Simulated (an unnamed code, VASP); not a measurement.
## AlNi in VASP and in the unnamed code

```
Ni Al
1.0
     2.89357    0.00000    0.00000
     0.00000    4.09213    0.00000
     0.00000    0.00000   19.28920
Ni Al
4 4
Direct
  0.75000 0.00000 0.34574
  0.75000 0.50000 0.44875
  0.75000 0.00000 0.55125
  0.75000 0.50000 0.65426
  0.25000 0.50000 0.33698
  0.25000 0.00000 0.44609
  0.25000 0.50000 0.55391
  0.25000 0.00000 0.66302
```

Alike in both runs: task single point; functional PBE; k mesh 13 × 9 × 1; occupations fermi-dirac, width 0.1 eV; no spin polarisation.

|  | VASP | unnamed code |
| --- | --- | --- |
| version | VASP 6.6.1 | unnamed code |
| potentials or method | VASP PAW PBE potentials, release 64 (Ni, Al), cutoff 520 eV | all-electron LAPW, scalar-relativistic |

```tsv
	VASP	unnamed code	unnamed code less VASP
rms of the force components (eV/Å)	0.006	0.003	-0.0031
```

The unnamed code ran all-electron here, and VASP with PAW potentials.

Cost of the runs:

|  | VASP | unnamed code |
| --- | --- | --- |
| wall time | not given | 105 s |
| run on | 1 core | 4 threads |
| processor | Intel Xeon Platinum 8488C (Sapphire Rapids) | Arm Neoverse V1 |
| launch command | `mpirun -np 1 vasp_std > vasp.out` | `dft run input.yaml --threads 4 --pin off --max-ram 12288MiB --backend cpu --events-out ev --progress --plain --runs-dir out` |

Each time is that of a single run on a shared host, so it is rough. A run may also have computed things that aren't shown. The unnamed code was a development build. These times show the scale of the cost.
